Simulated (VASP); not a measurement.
The system is Ho2O.

```
CELL_PARAMETERS angstrom
3.49261 -2.65237 0.00000
3.49261 2.65237 0.00000
0.00000 0.00000 6.77055
ATOMIC_POSITIONS crystal
Ho 0.18264 0.18264 0.00000
Ho 0.81736 0.81736 0.50000
Ho 0.81736 0.81736 0.00000
Ho 0.18264 0.18264 0.50000
O 0.86198 0.13802 0.25000
O 0.13802 0.86198 0.75000
```

The cell was generated, and may not be a known phase.

* Program: VASP 6.6.1
* Task: relaxation of cell and atoms
* Functional: PBE
* Potentials or basis: VASP PAW PBE potentials, release 64 (Ho_3, O), 4f in core
* Cutoff: 600 eV
* k mesh: 4 × 4 × 3
* Occupations: gaussian, width 0.2 eV
* Spin: no spin polarisation

At the start: pressure 13.3 GPa; volume 20.91 Å³/atom.

Task: How do energy, volume and symmetry change on relaxing?

Result: Over 14 steps the energy falls by 819.0 meV/atom and the volume is 26.26 Å³/atom (+25.6 %); space group Cmcm (No. 63, to 0.1 Å) before and after.

The path:
```tsv
step	energy change (eV)	largest force (eV/Å)	pressure (GPa)	volume (Å³)
1	0.0000	2.5424	13.27	125.44
2	-2.1842	1.7273	-4.08	159.19
3	-2.1846	1.7428	-4.41	160.37
4	-3.6978	1.8831	-3.24	160.63
5	-3.7537	1.8397	-2.81	160.35
6	-4.0985	1.1673	2.86	149.37
7	-4.0985	1.1573	2.96	149.23
8	-4.3962	0.8944	2.22	150.41
9	-4.6398	0.4043	0.67	152.59
10	-4.8477	0.2310	-0.01	155.79
11	-4.9027	0.1466	-0.52	158.39
12	-4.9056	0.2081	0.74	156.63
13	-4.9094	0.0918	0.19	157.39
14	-4.9137	0.0788	0.04	157.54
```

Final structure:
```yaml
crystal:
  lattice:
    - [3.57967, -3.50275, 0.00000]
    - [3.57967, 3.50275, 0.00000]
    - [0.00000, 0.00000, 6.28218]
  atoms:
    - { symbol: Ho, position: [0.22263, 0.22263, 0.00000] }
    - { symbol: Ho, position: [0.77736, 0.77736, 0.50000] }
    - { symbol: Ho, position: [0.77736, 0.77736, 0.00000] }
    - { symbol: Ho, position: [0.22263, 0.22263, 0.50000] }
    - { symbol: O, position: [0.97659, 0.02341, 0.25000] }
    - { symbol: O, position: [0.02341, 0.97659, 0.75000] }
```

Caveat: the k points lie up to 0.33 Å⁻¹ apart in the final cell; the volume moved by over 15 % at a fixed basis, so the end points are rough; the run has no spin polarisation; the relaxation stopped at a loose force limit of 0.08 eV/Å, so its end isn't a converged minimum.

Cost: the PBE cell relaxation behind this (6 atoms in its input) took 15 min of wall time on one MPI rank of Intel Xeon Platinum 8124M (Skylake/Cascade Lake). Command: `mpirun -np 1 vasp_std > vasp.out`. The host was shared with other jobs, which can slow a run.
